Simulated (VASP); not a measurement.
# Ac2S (Imm2) in VASP: single point with PBEsol

Aim: the single point of Ac2S with PBEsol.

Program: VASP 6.6.1. These are calculated values, not measurements. Logs are shortened: lines on timing, memory, paths and dates and some standing lists are left out, and cuts for length are marked.

**1. The cell of the first run**

It takes space group Imm2 (No. 44, orthorhombic). The conventional cell has a = 5.114 Å, b = 5.114 Å, c = 7.232 Å, α = 90.00°, β = 90.00°, γ = 90.00°. Ac (site symmetry mm2) has 4 S at 3.13 Å and 6 Ac at 3.42 to 3.82 Å within 4.1 Å. Ac (site symmetry mm2) has 4 S at 3.02 to 3.25 Å and 6 Ac at 3.42 to 3.82 Å within 4.0 Å. Within 4.0 Å of S (site symmetry mm2) lie 8 Ac at 3.02 to 3.25 Å.

**2. Single point, PBEsol (atom 2 (Ac) moved 0.2 Å along y)**

Input file INCAR:

```
SYSTEM = Ac2S
PREC = Accurate
ENCUT = 520
EDIFF = 1E-6
ISMEAR = 0
SIGMA = 0.05
LREAL = .False.
LASPH = .True.
NELM = 100
ALGO = Fast
ISIF = 2
LWAVE = .False.
LCHARG = .False.
GGA = PS
NBANDS = 21
```

Input file KPOINTS:

```
Automatic mesh
0
Gamma
  8 8 8
  0 0 0
```

Input file POSCAR:

```
Ac2S
1.0
    0.0000000000      3.6161892968      3.6161892968
    3.6161892968      0.0000000000      3.6161892968
    3.6161892968      3.6161892968      0.0000000000
Ac S
2 1
Direct
    0.2500000000      0.2500000000      0.2500000000
    0.7776534196      0.7223465804      0.7776534196
    0.0000000000      0.0000000000      0.0000000000
```

Potentials or basis: VASP PAW PBE potentials, release 64 (Ac, S).

Launch:

```sh
$ cat potpaw_PBE.64/Ac/POTCAR potpaw_PBE.64/S/POTCAR > POTCAR
$ mpirun -np 1 vasp_std > vasp.out
```

OUTCAR:

```text
SYSTEM = Ac2S
   PREC = Accurate
   ENCUT = 520
   EDIFF = 1E-6
   ISMEAR = 0
   LREAL = .False.
   LASPH = .True.
   NELM = 100
   ISIF = 2
   GGA = PS

 ion  position               nearest neighbor table
   1  0.250  0.250  0.250-   3 3.13   3 3.13   3 3.13   3 3.13   2 3.42   2 3.62   2 3.62   2 3.62
                             2 3.62
   2  0.778  0.722  0.778-   3 3.02   3 3.02   1 3.42   1 3.62   1 3.62   1 3.62   1 3.62
   3  0.000  0.000  0.000-   2 3.02   2 3.02   1 3.13   1 3.13   1 3.13   1 3.13

  LATTYP: Found a face centered cubic cell.
 ALAT       =     7.2323785936

  Lattice vectors:

 A1 = (   0.0000000000,   3.6161892968,   3.6161892968)
 A2 = (   3.6161892968,   0.0000000000,   3.6161892968)
 A3 = (   3.6161892968,   3.6161892968,   0.0000000000)

Analysis of symmetry for initial positions (statically):
=====================================================================
 Subroutine PRICEL returns:
 Original cell was already a primitive cell.

 Routine SETGRP: Setting up the symmetry group for a
 face centered cubic supercell.

 Subroutine GETGRP returns: Found  4 space group operations
 (whereof  4 operations were pure point group operations)
 out of a pool of 48 trial point group operations.

The static configuration has the point symmetry C_2v.

Analysis of symmetry for dynamics (positions and initial velocities):
=====================================================================
 Subroutine PRICEL returns:
 Original cell was already a primitive cell.

 Routine SETGRP: Setting up the symmetry group for a
 face centered cubic supercell.

 Subroutine GETGRP returns: Found  4 space group operations
 (whereof  4 operations were pure point group operations)
 out of a pool of 48 trial point group operations.

The dynamic configuration has the point symmetry C_2v.

 Subroutine INISYM returns: Found  4 space group operations
 (whereof  4 operations are pure point group operations),
 and found     1 'primitive' translations

----------------------------------------------------------------------------------------

                                     Primitive cell

  volume of cell :      94.5765

  direct lattice vectors                    reciprocal lattice vectors
     0.000000000  3.616189297  3.616189297    -0.138267098  0.138267098  0.138267098
     3.616189297  0.000000000  3.616189297     0.138267098 -0.138267098  0.138267098
     3.616189297  3.616189297  0.000000000     0.138267098  0.138267098 -0.138267098

  length of vectors
     5.114063948  5.114063948  5.114063948     0.239485639  0.239485639  0.239485639

  position of ions in fractional coordinates (direct lattice)
     0.250000000  0.250000000  0.250000000
     0.777653420  0.722346580  0.777653420
     0.000000000  0.000000000  0.000000000

  ion indices of the primitive-cell ions
   primitive index   ion index
                 1           1
                 2           2
                 3           3

----------------------------------------------------------------------------------------

 KPOINTS: Automatic mesh

Automatic generation of k-mesh.
 Grid dimensions read from file:
 generate k-points for:    8    8    8

 Generating k-lattice:

  Cartesian coordinates                     Fractional coordinates (reciprocal lattice)
    -0.017283387  0.017283387  0.017283387     0.125000000  0.000000000  0.000000000
     0.017283387 -0.017283387  0.017283387     0.000000000  0.125000000  0.000000000
     0.017283387  0.017283387 -0.017283387     0.000000000  0.000000000  0.125000000

  Length of vectors
     0.029935705  0.029935705  0.029935705

  Shift w.r.t. Gamma in fractional coordinates (k-lattice)
     0.000000000  0.000000000  0.000000000

 Subroutine IBZKPT returns following result:
 ===========================================

 Found     95 irreducible k-points:

 Following reciprocal coordinates:
            Coordinates               Weight
  0.000000  0.000000  0.000000      1.000000
  0.125000  0.000000  0.000000      4.000000
  0.000000  0.125000  0.000000      4.000000
  0.250000  0.000000  0.000000      4.000000
  0.000000  0.250000  0.000000      4.000000
  0.375000  0.000000  0.000000      4.000000
[... 16 lines left out ...]
  0.500000  0.375000  0.500000      4.000000
 -0.375000  0.125000  0.000000      8.000000
 [... further k-points ...]
   k-points           NKPTS =     95   k-points in BZ     NKDIM =     95   number of bands    NBANDS=     21
   number of dos      NEDOS =    301   number of ions     NIONS =      3
   total plane-waves  NPLWV =  64000
   dimension x,y,z NGX =    40 NGY =   40 NGZ =   40
   dimension x,y,z NGXF=    80 NGYF=   80 NGZF=   80
   ions per type =               2   1
   NGX,Y,Z   is equivalent  to a cutoff of  13.00, 13.00, 13.00 a.u.
   NGXF,Y,Z  is equivalent  to a cutoff of  26.01, 26.01, 26.01 a.u.
 SYSTEM =  Ac2S
   PREC   = accura    normal or accurate (medium, high low for compatibility)
   ISTART =      0    job   : 0-new  1-cont  2-samecut
   ICHARG =      2    charge: 1-file 2-atom 10-const
   ISPIN  =      1    spin polarized calculation?
   LNONCOLLINEAR =      F non collinear calculations
   LSORBIT =      F    spin-orbit coupling
   LASPH  =      T    aspherical Exc in radial PAW
   ENCUT  =  520.0 eV  38.22 Ry    6.18 a.u.   9.51  9.51  9.51*2*pi/ulx,y,z
   NELM   =    100;   NELMIN=  2; NELMDL= -5     # of ELM steps
   EDIFF  = 0.1E-05   stopping-criterion for ELM
   LREAL  =      F    real-space projection
   EDIFFG = 0.1E-04   stopping-criterion for IOM
   NSW    =      0    number of steps for IOM
   IBRION =     -1    ionic relax: 0-MD 1-quasi-New 2-CG
   NFREE  =      0    steps in history (QN), initial steepest desc. (CG)
   ISIF   =      2    stress and relaxation
   ISYM   =      2    0-nonsym 1-usesym 2-fastsym
   POTIM  = 0.5000    time-step for ionic-motion
   TEBEG  =    0.0;   TEEND  =   0.0 temperature during run
   PSTRESS=    0.0 pullay stress
   NELECT =      28.0000    total number of electrons
   NUPDOWN=      -1.0000    fix difference up-down
   EMIN   =  10.00;   EMAX   =-10.00  energy-range for DOS
   EFERMI =   0.00;   METHOD = LEGACY
   ISMEAR =     0;   SIGMA  =   0.05  broadening in eV -4-tet -1-fermi 0-gaus
   EFERMI_NEDOS =   21; number of points for ismear=-14 and -15
   IALGO  =     68    algorithm
   IMIX   =      4    mixing-type and parameters
     AMIX     =   0.40;   BMIX     =  1.00
     AMIX_MAG =   1.60;   BMIX_MAG =  1.00
  volume/ion in A,a.u.               =      31.53       212.74
  Fermi-wavevector in a.u.,A,eV,Ry     =   1.091105  2.061889 16.197859  1.190509
  Thomas-Fermi vector in A             =   2.227343
   LORBIT       =      0    0 simple, 1 ext, 2 COOP (PROOUT), +10 PAW based schemes
   GGA     = PS    functional components
   LHFCALC =     F    Hartree Fock is set to
   AEXX    =    0.0000 exact exchange contribution
   IVDW    =     0    specifies the selected vdW correction
   LEPSILON=     F    determine dielectric tensor
   LRPA    =     F    only Hartree local field effects (RPA)
 non-spin polarized calculation
 RMM-DIIS sequential band-by-band and
 Gauss-broadening in eV      SIGMA  =   0.05
  energy-cutoff  :      520.00
  volume of cell :       94.58
 maximum number of plane-waves:      2637
 NGX is ok and might be reduce to    40
   NGX = 19   NGY = 19   NGZ = 19

 number of electron      28.0000001 magnetization

 Free energy of the ion-electron system (eV)
  ---------------------------------------------------
  ext. energy  EPLUGINS =         0.00000000
  ---------------------------------------------------
  free energy    TOTEN  =       -15.80680290 eV

  energy without entropy =      -15.80232699  energy(sigma->0) =      -15.80456495

 E-fermi :   7.4678     XC(G=0): -10.1574

 val. band max:        7.4670541182   @ k =   0.1250  -0.3750   0.5000
 cond. band min:       7.4697553649   @ k =   0.3750   0.1250   0.0000
 fundamental gap:      0.0027012467
 Fermi energy:         7.4677718602

 k-point     1 :       0.0000    0.0000    0.0000
  band No.  band energies     occupation
      1     -28.2836      2.00000
      2     -27.9575      2.00000
      3      -8.6286      2.00000
      4      -8.5136      2.00000
      5      -8.4805      2.00000
      6      -7.4909      2.00000
[... 13 lines left out ...]
     20      11.8939      0.00000
     21      11.9273      0.00000

 k-point     2 :       0.1250    0.0000    0.0000
  band No.  band energies     occupation
      1     -28.2716      2.00000
      2     -27.9691      2.00000
      3      -8.6214      2.00000
      4      -8.4860      2.00000
      5      -8.4631      2.00000
      6      -7.6290      2.00000
[... 13 lines left out ...]
     20      11.6039      0.00000
     21      11.9222      0.00000

 k-point     3 :       0.0000    0.1250    0.0000
  band No.  band energies     occupation
      1     -28.2716      2.00000
      2     -27.9691      2.00000
      3      -8.6107      2.00000
      4      -8.5084      2.00000
      5      -8.4500      2.00000
      6      -7.7518      2.00000
[... 13 lines left out ...]
     20      11.6808      0.00000
     21      11.8789      0.00000
[... 457 lines left out ...]
 k-point    23 :       0.5000    0.3750    0.5000
  band No.  band energies     occupation
      1     -28.1550      2.00000
      2     -28.0826      2.00000
      3      -9.0538      2.00000
      4      -8.4996      2.00000
      5      -8.3182      2.00000
      6      -7.9517      2.00000
[... 13 lines left out ...]
     20      10.2007      0.00000
     21      10.3971      0.00000

 k-point    24 :      -0.3750    0.1250    0.0000
  band No.  band energies     occupation
      1     -28.1696      2.00000
      2     -28.0685      2.00000
      3      -8.9158      2.00000
      4      -8.5271      2.00000
      5      -8.2473      2.00000
      6      -8.0164      2.00000
[... 13 lines left out ...]
     20       9.9231      0.00000
     21      10.6213      0.00000

 [... further k-points ...]

------------------------ aborting loop because EDIFF is reached ----------------------------------------

  FORCE on cell =-STRESS in cart. coord.  units (eV):
  Direction    XX          YY          ZZ          XY          YZ          ZX
  --------------------------------------------------------------------------------------
  -------------------------------------------------------------------------------------
  Total        0.0962744      0.5519415      0.0962744      0.0000000      0.0000000      0.5180396
  in kB        1.6309390      9.3501841      1.6309390      0.0000000      0.0000000      8.7758671
  external PRESSURE =       4.2040207 kB  Pullay stress =       0.0000000 kB

 VOLUME and BASIS-vectors are now :
 -----------------------------------------------------------------------------
  energy-cutoff  :      520.00
  volume of cell :       94.58
      direct lattice vectors                 reciprocal lattice vectors
     0.000000000  3.616189297  3.616189297    -0.138267098  0.138267098  0.138267098
     3.616189297  0.000000000  3.616189297     0.138267098 -0.138267098  0.138267098
     3.616189297  3.616189297  0.000000000     0.138267098  0.138267098 -0.138267098

 POSITION                                       TOTAL-FORCE (eV/Angst)
 -----------------------------------------------------------------------------------
      1.80809      1.80809      1.80809        -0.000000      0.818017     -0.000000
      5.42428      5.62428      5.42428         0.000000     -1.118566      0.000000
      0.00000      0.00000      0.00000         0.000000      0.300549      0.000000
 -----------------------------------------------------------------------------------
    total drift:                               -0.000000      0.001000     -0.000000

  FREE ENERGIE OF THE ION-ELECTRON SYSTEM (eV)
  ---------------------------------------------------
  free  energy   TOTEN  =       -15.8068029039 eV

  energy  without entropy=      -15.8023269945  energy(sigma->0) =      -15.80456495
```

Run time: 5.4 min. Hardware: 1 thread of Intel Xeon 6975P-C (Granite Rapids), shared host; peak memory 0.39 GiB.

Results:

* Free energy: -15.8068 eV
* Pressure: 0.4 GPa
* Largest force: 1.119 eV/Å
* Band gap on the k mesh: zero (bands 14 and 15 overlap by 1.78 eV)

Forces on the atoms (eV/Å):
```
Ac   0.000  0.818  0.000
Ac   0.000 -1.119  0.000
S    0.000  0.301  0.000
```

Caveat: the cell differs from its parent crystal (atom 2 (Ac) moved 0.2 Å along y); the PAW data sets were made with another functional, which shifts forces and pressure a little; spin-orbit coupling is left out, which moves the levels of the heavy elements.
